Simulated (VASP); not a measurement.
# CsH (F-43m) in VASP: further runs, part 2 of 2

VASP 6.6.1.

## 3. Single point, PBE (volume changed by +6%)

Input file INCAR:

```
PREC = Accurate ; ENCUT = 500
EDIFF = 1E-6 ; ISMEAR = 0
SIGMA = 0.01 ; LREAL = False
LASPH = True ; NELM = 120
ALGO = Normal ; ISIF = 2
LWAVE = False ; LCHARG = False
GGA = PE ; NBANDS = 12
GGA_COMPAT = False
```

Input file KPOINTS:

```
regular mesh
0
Gamma
  6 6 6
```

Input file POSCAR:

```
CsH
1.0
    0.0000000000      3.5637249031      3.5637249031
    3.5637249031      0.0000000000      3.5637249031
    3.5637249031      3.5637249031      0.0000000000
Cs H
1 1
Direct
    0.0000000000      0.0000000000      0.0000000000
    0.2500000000      0.2500000000      0.2500000000
```

Potentials or basis: VASP PAW PBE potentials, release 64 (Cs_sv, H).

The run is started by

```
$ cat potpaw_PBE.64/Cs_sv/POTCAR potpaw_PBE.64/H/POTCAR > POTCAR
$ mpirun -np 1 vasp_std > vasp.out
```

OUTCAR:

```text
PREC = Accurate
   ENCUT = 500
   EDIFF = 1E-6
   ISMEAR = 0
   LREAL = False
   LASPH = True
   NELM = 120
   ISIF = 2
   GGA = PE

 ion  position               nearest neighbor table
   1  0.000  0.000  0.000-
   2  0.250  0.250  0.250-

  LATTYP: Found a face centered cubic cell.
 ALAT       =     7.1274498062

  Lattice vectors:

 A1 = (   0.0000000000,   3.5637249031,   3.5637249031)
 A2 = (   3.5637249031,   0.0000000000,   3.5637249031)
 A3 = (   3.5637249031,   3.5637249031,   0.0000000000)

Analysis of symmetry for initial positions (statically):
=====================================================================
 Subroutine PRICEL returns:
 Original cell was already a primitive cell.

 Routine SETGRP: Setting up the symmetry group for a
 face centered cubic supercell.

 Subroutine GETGRP returns: Found 24 space group operations
 (whereof 24 operations were pure point group operations)
 out of a pool of 48 trial point group operations.

The static configuration has the point symmetry T_d .

Analysis of symmetry for dynamics (positions and initial velocities):
[... 161 lines left out ...]
      2      -9.0446      2.00000
      3      -9.0446      2.00000
      4      -9.0446      2.00000
      5      -2.1495      2.00000
      6       2.9572      0.00000
      7       3.8699      0.00000
      8       3.8699      0.00000
      9       3.8699      0.00000
     10       5.3348      0.00000
     11       5.3348      0.00000
     12       8.6432      0.00000
[... 211 lines left out ...]
 k-point    16 :      -0.3333    0.5000    0.1667
  band No.  band energies     occupation
      1     -22.3240      2.00000
      2      -9.3143      2.00000
      3      -9.2027      2.00000
      4      -9.1546      2.00000
      5      -1.1619      2.00000
      6       2.1561      0.00000
      7       3.0600      0.00000
      8       4.3279      0.00000
      9       6.3785      0.00000
     10       6.5664      0.00000
     11       6.6169      0.00000
     12       6.6492      0.00000

------------------------ aborting loop because EDIFF is reached ----------------------------------------

  FORCE on cell =-STRESS in cart. coord.  units (eV):
  Direction    XX          YY          ZZ          XY          YZ          ZX
  --------------------------------------------------------------------------------------
  -------------------------------------------------------------------------------------
  Total       -0.1873065     -0.1873065     -0.1873065      0.0000000      0.0000000     -0.0000000
  in kB       -3.3152851     -3.3152851     -3.3152851      0.0000000      0.0000000     -0.0000000
  external PRESSURE =      -3.3152851 kB  Pullay stress =       0.0000000 kB

 VOLUME and BASIS-vectors are now :
 -----------------------------------------------------------------------------
  energy-cutoff  :      500.00
  volume of cell :       90.52
      direct lattice vectors                 reciprocal lattice vectors
     0.000000000  3.563724903  3.563724903    -0.140302637  0.140302637  0.140302637
     3.563724903  0.000000000  3.563724903     0.140302637 -0.140302637  0.140302637
     3.563724903  3.563724903  0.000000000     0.140302637  0.140302637 -0.140302637

 POSITION                                       TOTAL-FORCE (eV/Angst)
 -----------------------------------------------------------------------------------
      0.00000      0.00000      0.00000         0.000000      0.000000      0.000000
      1.78186      1.78186      1.78186        -0.000000     -0.000000     -0.000000
 -----------------------------------------------------------------------------------
    total drift:                                0.000000      0.000000      0.000000

  FREE ENERGIE OF THE ION-ELECTRON SYSTEM (eV)
  ---------------------------------------------------
  free  energy   TOTEN  =        -4.4397464412 eV

  energy  without entropy=       -4.4397464412  energy(sigma->0) =       -4.43974644
```

OSZICAR:

```text
N       E                     dE             d eps       ncg     rms          rms(c)
DAV:   1     0.474588046105E+02    0.47459E+02   -0.36404E+03   384   0.632E+02
DAV:   2    -0.804592996068E+00   -0.48263E+02   -0.46708E+02   504   0.108E+02
DAV:   3    -0.538391246512E+01   -0.45793E+01   -0.45737E+01   480   0.379E+01
DAV:   4    -0.543558531299E+01   -0.51673E-01   -0.51669E-01   432   0.461E+00
DAV:   5    -0.543588808265E+01   -0.30277E-03   -0.30277E-03   504   0.357E-01    0.402E+00
DAV:   6    -0.457429808550E+01    0.86159E+00   -0.64925E-01   428   0.282E+00    0.169E+00
DAV:   7    -0.439856705379E+01    0.17573E+00   -0.93683E-01   428   0.278E+00    0.840E-01
DAV:   8    -0.445879152083E+01   -0.60224E-01   -0.16638E-01   408   0.135E+00    0.659E-01
DAV:   9    -0.443907795980E+01    0.19714E-01   -0.70628E-02   456   0.905E-01    0.883E-02
DAV:  10    -0.444065704921E+01   -0.15791E-02   -0.94190E-03   408   0.319E-01    0.165E-01
DAV:  11    -0.443979690242E+01    0.86015E-03   -0.18492E-03   436   0.152E-01    0.451E-02
DAV:  12    -0.443974164030E+01    0.55262E-04   -0.48839E-04   452   0.785E-02    0.631E-03
DAV:  13    -0.443974653435E+01   -0.48941E-05   -0.21401E-05   432   0.180E-02    0.400E-03
DAV:  14    -0.443974644122E+01    0.93126E-07   -0.39323E-06   452   0.789E-03
   1 F= -.44397464E+01 E0= -.44397464E+01  d E =-.547467E-13
```

stdout:

```text
POSCAR found type information on POSCAR CsH
 POSCAR found :  2 types and       2 ions
 scaLAPACK will be used
 LDA part: xc-table for (Slater+PW92), standard interpolation
 POSCAR, INCAR and KPOINTS ok, starting setup
 FFT: planning ... GRIDC
 FFT: planning ... GRID_SOFT
 FFT: planning ... GRID
 WAVECAR not read
 entering main loop
```

Wall time 50 s (1 thread of Intel Xeon 8259CL, shared host); peak memory 0.24 GiB.

Results:

* Free energy: -4.4397 eV
* Pressure: -0.3 GPa
* Band gap on the k mesh: 2.90 eV, indirect (least direct gap 2.92 eV)

Levels at points of the mesh, in eV from the valence-band top:
| k point | band 1 | band 2 | band 3 | band 4 | band 5 | band 6 | band 7 | band 8 | band 9 | band 10 |
| --- | --- | --- | --- | --- | --- | --- | --- | --- | --- | --- |
| (0.00, 0.00, 0.00) | -21.19 | -7.88 | -7.88 | -7.88 | -0.99 | 4.12 | 5.03 | 5.03 | 5.03 | 6.50 |
| (0.50, 0.00, 0.00) | -21.17 | -8.21 | -7.92 | -7.92 | -0.26 | 3.54 | 4.97 | 4.97 | 6.25 | 7.46 |
| (0.50, 0.50, 0.00) | -21.16 | -8.20 | -7.99 | -7.99 | -0.02 | 2.91 | 4.26 | 7.38 | 7.38 | 7.52 |

Caveat: spin-orbit coupling is left out, which moves the levels of the heavy elements.

## 4. Single point, r2SCAN (volume changed by -6%)

Input file POSCAR:

```
CsH
1.0
    0.0000000000      3.4238245475      3.4238245475
    3.4238245475      0.0000000000      3.4238245475
    3.4238245475      3.4238245475      0.0000000000
Cs H
1 1
Direct
    0.0000000000      0.0000000000      0.0000000000
    0.2500000000      0.2500000000      0.2500000000
```

Input file INCAR.step1:

```
SYSTEM = CsH
PREC     = Accurate       ! precision mode
ENCUT    = 550            ! plane-wave cutoff, eV
ISMEAR   = 0              ! smearing method
SIGMA    = 0.01           ! smearing width, eV
LREAL    = .FALSE.        ! projectors in reciprocal space
LASPH    = .TRUE.         ! aspherical terms in the spheres
NELM     = 120            ! most SCF steps
NBANDS   = 12             ! bands
GGA      = PE             ! functional
ALGO     = Normal         ! electronic algorithm
EDIFF    = 1E-5           ! SCF threshold, eV
LWAVE    = .TRUE.         ! write WAVECAR
LCHARG   = .FALSE.        ! write CHGCAR
GGA_COMPAT= .FALSE.
```

Input file INCAR.step2:

```
SYSTEM = CsH
PREC     = Accurate       ! precision mode
ENCUT    = 550            ! plane-wave cutoff, eV
EDIFF    = 1E-6           ! SCF threshold, eV
ISMEAR   = 0              ! smearing method
SIGMA    = 0.01           ! smearing width, eV
LREAL    = .FALSE.        ! projectors in reciprocal space
LASPH    = .TRUE.         ! aspherical terms in the spheres
NELM     = 120            ! most SCF steps
ALGO     = Normal         ! electronic algorithm
ISIF     = 2              ! what is computed and relaxed
LWAVE    = .FALSE.        ! write WAVECAR
LCHARG   = .FALSE.        ! write CHGCAR
METAGGA  = R2SCAN         ! meta-GGA
LMIXTAU  = .TRUE.       
NBANDS   = 12             ! bands
ISTART   = 1            
GGA_COMPAT= .FALSE.
```

Input file KPOINTS:

```
regular mesh
0
G
  6 6 6
  0 0 0
```

Potentials or basis: VASP PAW PBE potentials, release 64 (Cs_sv, H).

The run is started by

```
$ cat potpaw_PBE.64/Cs_sv/POTCAR potpaw_PBE.64/H/POTCAR > POTCAR
$ cp INCAR.step1 INCAR
$ mpirun -np 1 vasp_std > vasp.out
$ cp INCAR.step2 INCAR
$ mpirun -np 1 vasp_std > vasp.out
```

OUTCAR:

```text
SYSTEM = CsH
   PREC = Accurate
   ENCUT = 550
   EDIFF = 1E-6
   ISMEAR = 0
   LREAL = .FALSE.
   LASPH = .TRUE.
   NELM = 120
   ISIF = 2
   METAGGA = R2SCAN
   ISTART = 1

 ion  position               nearest neighbor table
   1  0.000  0.000  0.000-
   2  0.250  0.250  0.250-

  LATTYP: Found a face centered cubic cell.
 ALAT       =     6.8476490950

  Lattice vectors:

 A1 = (   0.0000000000,   3.4238245475,   3.4238245475)
 A2 = (   3.4238245475,   0.0000000000,   3.4238245475)
 A3 = (   3.4238245475,   3.4238245475,   0.0000000000)

Analysis of symmetry for initial positions (statically):
=====================================================================
 Subroutine PRICEL returns:
 Original cell was already a primitive cell.

 Routine SETGRP: Setting up the symmetry group for a
 face centered cubic supercell.

 Subroutine GETGRP returns: Found 24 space group operations
 (whereof 24 operations were pure point group operations)
 out of a pool of 48 trial point group operations.

The static configuration has the point symmetry T_d .

Analysis of symmetry for dynamics (positions and initial velocities):
=====================================================================
 Subroutine PRICEL returns:
 Original cell was already a primitive cell.

 Routine SETGRP: Setting up the symmetry group for a
 face centered cubic supercell.

 Subroutine GETGRP returns: Found 24 space group operations
 (whereof 24 operations were pure point group operations)
 out of a pool of 48 trial point group operations.

The dynamic configuration has the point symmetry T_d .

 Subroutine INISYM returns: Found 24 space group operations
 (whereof 24 operations are pure point group operations),
 and found     1 'primitive' translations

----------------------------------------------------------------------------------------

                                     Primitive cell

  volume of cell :      80.2721

  direct lattice vectors                    reciprocal lattice vectors
     0.000000000  3.423824548  3.423824548    -0.146035521  0.146035521  0.146035521
     3.423824548  0.000000000  3.423824548     0.146035521 -0.146035521  0.146035521
     3.423824548  3.423824548  0.000000000     0.146035521  0.146035521 -0.146035521

  length of vectors
     4.842019110  4.842019110  4.842019110     0.252940941  0.252940941  0.252940941

  position of ions in fractional coordinates (direct lattice)
     0.000000000  0.000000000  0.000000000
     0.250000000  0.250000000  0.250000000

  ion indices of the primitive-cell ions
   primitive index   ion index
                 1           1
                 2           2

----------------------------------------------------------------------------------------

 KPOINTS: regular mesh

Automatic generation of k-mesh.
 Grid dimensions read from file:
 generate k-points for:    6    6    6

 Generating k-lattice:

  Cartesian coordinates                     Fractional coordinates (reciprocal lattice)
    -0.024339253  0.024339253  0.024339253     0.166666667  0.000000000  0.000000000
     0.024339253 -0.024339253  0.024339253     0.000000000  0.166666667  0.000000000
     0.024339253  0.024339253 -0.024339253     0.000000000  0.000000000  0.166666667

  Length of vectors
     0.042156824  0.042156824  0.042156824

  Shift w.r.t. Gamma in fractional coordinates (k-lattice)
     0.000000000  0.000000000  0.000000000

 Subroutine IBZKPT returns following result:
 ===========================================

 Found     16 irreducible k-points:

 Following reciprocal coordinates:
            Coordinates               Weight
  0.000000  0.000000  0.000000      1.000000
  0.166667  0.000000  0.000000      8.000000
  0.333333  0.000000  0.000000      8.000000
  0.500000  0.000000  0.000000      4.000000
  0.166667  0.166667  0.000000      6.000000
  0.333333  0.166667  0.000000     24.000000
[... 8 lines left out ...]
 -0.333333  0.333333  0.166667     24.000000
 -0.333333  0.500000  0.166667     12.000000
   k-points           NKPTS =     16   k-points in BZ     NKDIM =     16   number of bands    NBANDS=     12
   number of dos      NEDOS =    301   number of ions     NIONS =      2
   total plane-waves  NPLWV =  64000
   dimension x,y,z NGX =    40 NGY =   40 NGZ =   40
   dimension x,y,z NGXF=    80 NGYF=   80 NGZF=   80
   ions per type =               1   1
   NGX,Y,Z   is equivalent  to a cutoff of  13.73, 13.73, 13.73 a.u.
   NGXF,Y,Z  is equivalent  to a cutoff of  27.47, 27.47, 27.47 a.u.
 SYSTEM =  CsH
   PREC   = accura    normal or accurate (medium, high low for compatibility)
   ISTART =      1    job   : 0-new  1-cont  2-samecut
   ICHARG =      0    charge: 1-file 2-atom 10-const
   ISPIN  =      1    spin polarized calculation?
   LNONCOLLINEAR =      F non collinear calculations
   LSORBIT =      F    spin-orbit coupling
   LASPH  =      T    aspherical Exc in radial PAW
   ENCUT  =  550.0 eV  40.42 Ry    6.36 a.u.   9.26  9.26  9.26*2*pi/ulx,y,z
   NELM   =    120;   NELMIN=  2; NELMDL=  0     # of ELM steps
   EDIFF  = 0.1E-05   stopping-criterion for ELM
   LREAL  =      F    real-space projection
   EDIFFG = 0.1E-04   stopping-criterion for IOM
   NSW    =      0    number of steps for IOM
   IBRION =     -1    ionic relax: 0-MD 1-quasi-New 2-CG
   NFREE  =      0    steps in history (QN), initial steepest desc. (CG)
   ISIF   =      2    stress and relaxation
   ISYM   =      2    0-nonsym 1-usesym 2-fastsym
   POTIM  = 0.5000    time-step for ionic-motion
   TEBEG  =    0.0;   TEEND  =   0.0 temperature during run
   PSTRESS=    0.0 pullay stress
   NELECT =      10.0000    total number of electrons
   NUPDOWN=      -1.0000    fix difference up-down
   EMIN   =  10.00;   EMAX   =-10.00  energy-range for DOS
   EFERMI =   0.00;   METHOD = LEGACY
   ISMEAR =     0;   SIGMA  =   0.01  broadening in eV -4-tet -1-fermi 0-gaus
   EFERMI_NEDOS =   21; number of points for ismear=-14 and -15
   IALGO  =     38    algorithm
   IMIX   =      4    mixing-type and parameters
     AMIX     =   0.40;   BMIX     =  1.00
     AMIX_MAG =   1.60;   BMIX_MAG =  1.00
  volume/ion in A,a.u.               =      40.14       270.85
  Fermi-wavevector in a.u.,A,eV,Ry     =   0.817623  1.545084  9.095605  0.668508
  Thomas-Fermi vector in A             =   1.928104
   LORBIT       =      0    0 simple, 1 ext, 2 COOP (PROOUT), +10 PAW based schemes
   METAGGA = R2SCAN    functional components
   LHFCALC =     F    Hartree Fock is set to
   AEXX    =    0.0000 exact exchange contribution
   IVDW    =     0    specifies the selected vdW correction
   LEPSILON=     F    determine dielectric tensor
   LRPA    =     F    only Hartree local field effects (RPA)
 non-spin polarized calculation
 Gauss-broadening in eV      SIGMA  =   0.01
  energy-cutoff  :      550.00
  volume of cell :       80.27
 maximum number of plane-waves:      2397
 NGX is ok and might be reduce to    40
   NGX = 19   NGY = 19   NGZ = 19

 number of electron      10.0000001 magnetization

 Free energy of the ion-electron system (eV)
  ---------------------------------------------------
  ext. energy  EPLUGINS =         0.00000000
  ---------------------------------------------------
  free energy    TOTEN  =       -28.80239938 eV

  energy without entropy =      -28.80239938  energy(sigma->0) =      -28.80239938

 E-fermi :  -0.9745     XC(G=0):  -6.5519

 val. band max:       -1.0336987988   @ k =  -0.3333   0.5000   0.1667
 cond. band min:       2.0656119516   @ k =   0.5000   0.5000   0.0000
 fundamental gap:      3.0993107504
 Fermi energy:        -0.9745242842

 k-point     1 :       0.0000    0.0000    0.0000
  band No.  band energies     occupation
      1     -22.7202      2.00000
      2      -8.9895      2.00000
      3      -8.9895      2.00000
      4      -8.9895      2.00000
      5      -2.1064      2.00000
      6       3.5457      0.00000
      7       4.5908      0.00000
      8       4.5908      0.00000
      9       4.5908      0.00000
     10       6.3307      0.00000
     11       6.3307      0.00000
     12       9.6405      0.00000
[... 211 lines left out ...]
 k-point    16 :      -0.3333    0.5000    0.1667
  band No.  band energies     occupation
      1     -22.6722      2.00000
      2      -9.3955      2.00000
      3      -9.2224      2.00000
      4      -9.1503      2.00000
      5      -1.0337      2.00000
      6       2.5193      0.00000
      7       3.6621      0.00000
      8       5.2466      0.00000
      9       7.5534      0.00000
     10       7.7827      0.00000
     11       7.8277      0.00000
     12       8.1217      0.00000

------------------------ aborting loop because EDIFF is reached ----------------------------------------

  FORCE on cell =-STRESS in cart. coord.  units (eV):
  Direction    XX          YY          ZZ          XY          YZ          ZX
  --------------------------------------------------------------------------------------
  -------------------------------------------------------------------------------------
  Total        0.2388068      0.2388068      0.2388068      0.0000000     -0.0000000     -0.0000000
  in kB        4.7664252      4.7664252      4.7664252      0.0000000     -0.0000000     -0.0000000
  external PRESSURE =       4.7664252 kB  Pullay stress =       0.0000000 kB

 VOLUME and BASIS-vectors are now :
 -----------------------------------------------------------------------------
  energy-cutoff  :      550.00
  volume of cell :       80.27
      direct lattice vectors                 reciprocal lattice vectors
     0.000000000  3.423824548  3.423824548    -0.146035521  0.146035521  0.146035521
     3.423824548  0.000000000  3.423824548     0.146035521 -0.146035521  0.146035521
     3.423824548  3.423824548  0.000000000     0.146035521  0.146035521 -0.146035521

 POSITION                                       TOTAL-FORCE (eV/Angst)
 -----------------------------------------------------------------------------------
      0.00000      0.00000      0.00000        -0.000000     -0.000000     -0.000000
      1.71191      1.71191      1.71191         0.000000      0.000000      0.000000
 -----------------------------------------------------------------------------------
    total drift:                                0.000000      0.000000      0.000000

  FREE ENERGIE OF THE ION-ELECTRON SYSTEM (eV)
  ---------------------------------------------------
  free  energy   TOTEN  =       -28.8023993795 eV

  energy  without entropy=      -28.8023993795  energy(sigma->0) =      -28.80239938
```

Wall time 3.2 min (1 thread of Intel Xeon 8259CL, shared host); peak memory 0.26 GiB.

What came out:

```yaml
Free_energy: -28.8024 eV
Pressure: 0.5 GPa
Band_gap_on_the_k_mesh: 3.10 eV, indirect (least direct gap 3.14 eV)
```

Caveat: the PAW data sets were made with another functional, which shifts forces and pressure a little; spin-orbit coupling is left out, which moves the levels of the heavy elements.

## 5. Overview

```tsv
level	cell	cutoff (eV)	gap on the mesh (eV)	pressure (GPa)
PBE	a = 4.992 Å, angles 60.0°, 2 atoms	500	2.89	-0.2
PBE	a = 5.040 Å, angles 60.0°, 2 atoms	500	2.90	-0.3
r2SCAN	a = 4.842 Å, angles 60.0°, 2 atoms	550	3.10	0.5
```

Alike in all rows: task single point; potentials or basis VASP PAW PBE potentials, release 64 (Cs_sv, H); no spin polarisation; k mesh 6 × 6 × 6; smearing gaussian 0.01 eV.

Caveats: spin-orbit coupling is left out, which moves the levels of the heavy elements; the PAW data sets were made with another functional, which shifts forces and pressure a little (some runs).

Total energies depend on the potentials used, so only differences within one code and one set of settings carry meaning.
